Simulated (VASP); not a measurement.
# Y (Fd-3m) in VASP: further runs

Runs on Y. Level: r2SCAN. Tasks: single point.

Program: VASP 6.6.1. These are calculated values, not measurements. Logs are shortened: lines on timing, memory, paths and dates and some standing lists are left out, and cuts for length are marked.

## Step 1: The cell of the first run

The structure is cubic, space group Fd-3m (No. 227). Conventional cell: a = 6.914 Å, b = 6.914 Å, c = 6.914 Å, α = 90.00°, β = 90.00°, γ = 90.00°. Y (site symmetry -43m) has 4 Y at 2.99 Å within 3.9 Å.

This isn't the form of Y at room conditions, which is hcp.

## Step 2: Single point, r2SCAN

Contents of POSCAR:

```
Y
1.0
    0.0000000000      3.4572115881      3.4572115881
    3.4572115881      0.0000000000      3.4572115881
    3.4572115881      3.4572115881      0.0000000000
Y
2
Direct
    0.0000000000      0.0000000000      0.0000000000
    0.2500000000      0.2500000000      0.2500000000
```

Contents of INCAR.step1:

```
ALGO = Normal
EDIFF = 1E-4
ENCUT = 520
GGA = PE
ISMEAR = 0
LASPH = T
LCHARG = F
LREAL = F
LWAVE = T
NBANDS = 18
NELM = 60
PREC = Accurate
SIGMA = 0.05
```

Contents of INCAR.step2:

```
ALGO = Normal
EDIFF = 1E-6
ENCUT = 520
ISIF = 2
ISMEAR = 0
ISTART = 1
LASPH = T
LCHARG = T
LELF = T
LMIXTAU = T
LREAL = F
LVHAR = T
LWAVE = F
METAGGA = R2SCAN
NBANDS = 18
NELM = 60
PREC = Accurate
SIGMA = 0.05
```

Contents of KPOINTS:

```
k-points
0
Gamma
  11 11 11
```

Potentials or basis: VASP PAW PBE potentials, release 64 (Y_sv).

The run is started by

```console
$ cat potpaw_PBE.64/Y_sv/POTCAR > POTCAR
$ cp INCAR.step1 INCAR
$ mpirun -np 1 vasp_std > vasp.out
$ cp INCAR.step2 INCAR
$ mpirun -np 1 vasp_std > vasp.out
```

OUTCAR:

```text
EDIFF = 1E-6
   ENCUT = 520
   ISIF = 2
   ISMEAR = 0
   ISTART = 1
   LASPH = T
   LREAL = F
   METAGGA = R2SCAN
   NELM = 60
   PREC = Accurate

 ion  position               nearest neighbor table
   1  0.000  0.000  0.000-   2 2.99   2 2.99   2 2.99   2 2.99
   2  0.250  0.250  0.250-   1 2.99   1 2.99   1 2.99   1 2.99

  LATTYP: Found a face centered cubic cell.
 ALAT       =     6.9144231762

  Lattice vectors:

 A1 = (   0.0000000000,   3.4572115881,   3.4572115881)
 A2 = (   3.4572115881,   0.0000000000,   3.4572115881)
 A3 = (   3.4572115881,   3.4572115881,   0.0000000000)

Analysis of symmetry for initial positions (statically):
=====================================================================
 Subroutine PRICEL returns:
 Original cell was already a primitive cell.

 Routine SETGRP: Setting up the symmetry group for a
 face centered cubic supercell.

 Subroutine GETGRP returns: Found 48 space group operations
 (whereof 24 operations were pure point group operations)
 out of a pool of 48 trial point group operations.

The static configuration has the point symmetry T_d .
 The point group associated with its full space group is O_h .

Analysis of symmetry for dynamics (positions and initial velocities):
=====================================================================
 Subroutine PRICEL returns:
 Original cell was already a primitive cell.

 Routine SETGRP: Setting up the symmetry group for a
 face centered cubic supercell.

 Subroutine GETGRP returns: Found 48 space group operations
 (whereof 24 operations were pure point group operations)
 out of a pool of 48 trial point group operations.

The dynamic configuration has the point symmetry T_d .
 The point group associated with its full space group is O_h .

 Subroutine INISYM returns: Found 48 space group operations
 (whereof 24 operations are pure point group operations),
 and found     1 'primitive' translations

----------------------------------------------------------------------------------------

                                     Primitive cell

  volume of cell :      82.6433

  direct lattice vectors                    reciprocal lattice vectors
     0.000000000  3.457211588  3.457211588    -0.144625224  0.144625224  0.144625224
     3.457211588  0.000000000  3.457211588     0.144625224 -0.144625224  0.144625224
     3.457211588  3.457211588  0.000000000     0.144625224  0.144625224 -0.144625224

  length of vectors
     4.889235516  4.889235516  4.889235516     0.250498236  0.250498236  0.250498236

[... 80 lines left out ...]
   EDIFF  = 0.1E-05   stopping-criterion for ELM
   LREAL  =      F    real-space projection
   EDIFFG = 0.1E-04   stopping-criterion for IOM
   NSW    =      0    number of steps for IOM
   IBRION =     -1    ionic relax: 0-MD 1-quasi-New 2-CG
   NFREE  =      0    steps in history (QN), initial steepest desc. (CG)
   ISIF   =      2    stress and relaxation
   ISYM   =      2    0-nonsym 1-usesym 2-fastsym
   POTIM  = 0.5000    time-step for ionic-motion
   TEBEG  =    0.0;   TEEND  =   0.0 temperature during run
   PSTRESS=    0.0 pullay stress
   NELECT =      22.0000    total number of electrons
   NUPDOWN=      -1.0000    fix difference up-down
   EMIN   =  10.00;   EMAX   =-10.00  energy-range for DOS
   EFERMI =   0.00;   METHOD = LEGACY
   ISMEAR =     0;   SIGMA  =   0.05  broadening in eV -4-tet -1-fermi 0-gaus
   EFERMI_NEDOS =   21; number of points for ismear=-14 and -15
   IALGO  =     38    algorithm
   IMIX   =      4    mixing-type and parameters
     AMIX     =   0.40;   BMIX     =  1.00
     AMIX_MAG =   1.60;   BMIX_MAG =  1.00
  volume/ion in A,a.u.               =      41.32       278.85
  Fermi-wavevector in a.u.,A,eV,Ry     =   1.053125  1.990117 15.089833  1.109071
  Thomas-Fermi vector in A             =   2.188234
   LORBIT       =      0    0 simple, 1 ext, 2 COOP (PROOUT), +10 PAW based schemes
   METAGGA = R2SCAN    functional components
   LHFCALC =     F    Hartree Fock is set to
   AEXX    =    0.0000 exact exchange contribution
   IVDW    =     0    specifies the selected vdW correction
   LEPSILON=     F    determine dielectric tensor
   LRPA    =     F    only Hartree local field effects (RPA)
 non-spin polarized calculation
 Gauss-broadening in eV      SIGMA  =   0.05
  energy-cutoff  :      520.00
  volume of cell :       82.64
 maximum number of plane-waves:      2243
   NGX = 19   NGY = 19   NGZ = 19

 number of electron      22.0000000 magnetization

 Free energy of the ion-electron system (eV)
  ---------------------------------------------------
  ext. energy  EPLUGINS =         0.00000000
  ---------------------------------------------------
  free energy    TOTEN  =       -36.27044922 eV

  energy without entropy =      -36.26361581  energy(sigma->0) =      -36.26703251

 E-fermi :   1.6265     XC(G=0):  -8.9602

 val. band max:        1.6262339096   @ k =  -0.4545   0.1818   0.0000
 cond. band min:       1.6268825365   @ k =  -0.4545   0.1818   0.0909
 fundamental gap:      0.0006486270
 Fermi energy:         1.6265271553

 k-point     1 :       0.0000    0.0000    0.0000
  band No.  band energies     occupation
      1     -43.2605      2.00000
      2     -42.9108      2.00000
      3     -22.8401      2.00000
      4     -22.8401      2.00000
      5     -22.8401      2.00000
      6     -22.1524      2.00000
[... 481 lines left out ...]
      5     -22.7952      2.00000
      6     -22.2038      2.00000
[... 10 lines left out ...]
     17       4.0381      0.00000
     18       6.1123      0.00000

 [... further k-points ...]

------------------------ aborting loop because EDIFF is reached ----------------------------------------

  FORCE on cell =-STRESS in cart. coord.  units (eV):
  Direction    XX          YY          ZZ          XY          YZ          ZX
  --------------------------------------------------------------------------------------
  -------------------------------------------------------------------------------------
  Total        0.0922452      0.0922452      0.0922452      0.0000000      0.0000000      0.0000000
  in kB        1.7883245      1.7883245      1.7883245      0.0000000      0.0000000      0.0000000
  external PRESSURE =       1.7883245 kB  Pullay stress =       0.0000000 kB

 VOLUME and BASIS-vectors are now :
 -----------------------------------------------------------------------------
  energy-cutoff  :      520.00
  volume of cell :       82.64
      direct lattice vectors                 reciprocal lattice vectors
     0.000000000  3.457211588  3.457211588    -0.144625224  0.144625224  0.144625224
     3.457211588  0.000000000  3.457211588     0.144625224 -0.144625224  0.144625224
     3.457211588  3.457211588  0.000000000     0.144625224  0.144625224 -0.144625224

 POSITION                                       TOTAL-FORCE (eV/Angst)
 -----------------------------------------------------------------------------------
      0.00000      0.00000      0.00000         0.000000     -0.000000     -0.000000
      1.72861      1.72861      1.72861        -0.000000      0.000000      0.000000
 -----------------------------------------------------------------------------------
    total drift:                                0.000000      0.000000      0.000000

  FREE ENERGIE OF THE ION-ELECTRON SYSTEM (eV)
  ---------------------------------------------------
  free  energy   TOTEN  =       -36.2704492238 eV

  energy  without entropy=      -36.2636158059  energy(sigma->0) =      -36.26703251
```

OUTCAR.step1:

```text
EDIFF = 1E-4
   ENCUT = 520
   GGA = PE
   ISMEAR = 0
   LASPH = T
[... 726 lines left out ...]
 -----------------------------------------------------------------------------------
      0.00000      0.00000      0.00000        -0.000000     -0.000000     -0.000000
      1.72861      1.72861      1.72861         0.000000      0.000000      0.000000
 -----------------------------------------------------------------------------------
    total drift:                                0.000000      0.000000      0.000000

  FREE ENERGIE OF THE ION-ELECTRON SYSTEM (eV)
  ---------------------------------------------------
  free  energy   TOTEN  =        -8.8988683951 eV

  energy  without entropy=       -8.8931706408  energy(sigma->0) =       -8.89601952
```

Wall time 4.5 min (1 thread of AMD EPYC 9R45 (Zen 5), shared host); peak memory 0.24 GiB.

Results:

```
Free energy            : -36.2704 eV
Pressure               : 0.2 GPa
Band gap on the k mesh : zero (bands 11 and 12 overlap by 0.74 eV)
```

Caveat: the PAW data sets were made with another functional, which shifts forces and pressure a little.

(Continued in part 2 of 2.)
